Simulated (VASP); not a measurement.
The system is NbTe4Mo.

```xyz
6
Lattice="3.7281 0.0000 0.0000 -1.8641 3.2286 0.0000 0.0000 0.0000 14.3260" Properties=species:S:1:pos:R:3 pbc="T T T"
Nb    0.0000    0.0000    7.1630
Te    1.8641    1.0762    5.3409
Te    1.8641    1.0762   12.5039
Te    0.0000    2.1524    1.8220
Te    0.0000    2.1524    8.9850
Mo    0.0000    0.0000    0.0000
```

| Item | Value |
| --- | --- |
| Program | VASP 6.6.1 |
| Task | relaxation of cell and atoms |
| Functional | PBE |
| Potentials or basis | VASP PAW PBE potentials, release 64 (Nb_sv, Te, Mo_sv) |
| Cutoff | 600 eV |
| k mesh | 6 × 6 × 2 |
| Occupations | gaussian, width 0.1 eV |
| Spin | no spin polarisation |

At the start: pressure -3.4 GPa; volume 28.74 Å³/atom.

Where does the relaxation end?

Over 14 steps the energy falls by 27.4 meV/atom and the volume is 27.76 Å³/atom (-3.4 %); space group P-3m1 (No. 164, to 0.1 Å) before and after.

The path:
```tsv
step	energy change (eV)	largest force (eV/Å)	pressure (GPa)	volume (Å³)
1	0.0000	0.6141	-3.38	172.44
2	-0.0096	1.0130	4.45	157.75
3	-0.1020	0.4913	0.27	164.64
4	-0.1422	0.1966	0.16	163.63
5	-0.1526	0.1464	0.05	162.45
6	-0.1539	0.0508	0.08	162.77
7	-0.1539	0.0619	0.08	162.73
8	-0.1548	0.0685	0.01	163.06
9	-0.1572	0.0876	-0.15	164.03
10	-0.1596	0.1279	-0.48	165.98
11	-0.1599	0.1237	-0.48	166.01
12	-0.1608	0.1110	-0.41	166.09
13	-0.1623	0.0854	-0.28	166.25
14	-0.1642	0.0341	-0.01	166.58
```

Final structure:
```xyz
6
Lattice="3.5933 0.0000 0.0000 -1.7967 3.1119 0.0000 0.0000 0.0000 14.8967" Properties=species:S:1:pos:R:3 pbc="T T T"
Nb    0.0000    0.0000    7.4483
Te    1.7967    1.0373    5.5616
Te    1.7967    1.0373   13.0713
Te    0.0000    2.0746    1.8254
Te    0.0000    2.0746    9.3351
Mo    0.0000    0.0000    0.0000
```

Caveat: this functional lacks dispersion, which binds layers or chains, so the pressure and a relaxed spacing across them are unreliable; an odd number of electrons without spin polarisation forces a metal; a magnetic or distorted state may lie lower.

The PBE cell relaxation behind this (6 atoms in its input) took 11 min of wall time on one MPI rank of Intel Xeon 6975P-C (Granite Rapids). Launch command: `mpirun -np 1 vasp_std > vasp.out`. The host was shared, so the time is rough.
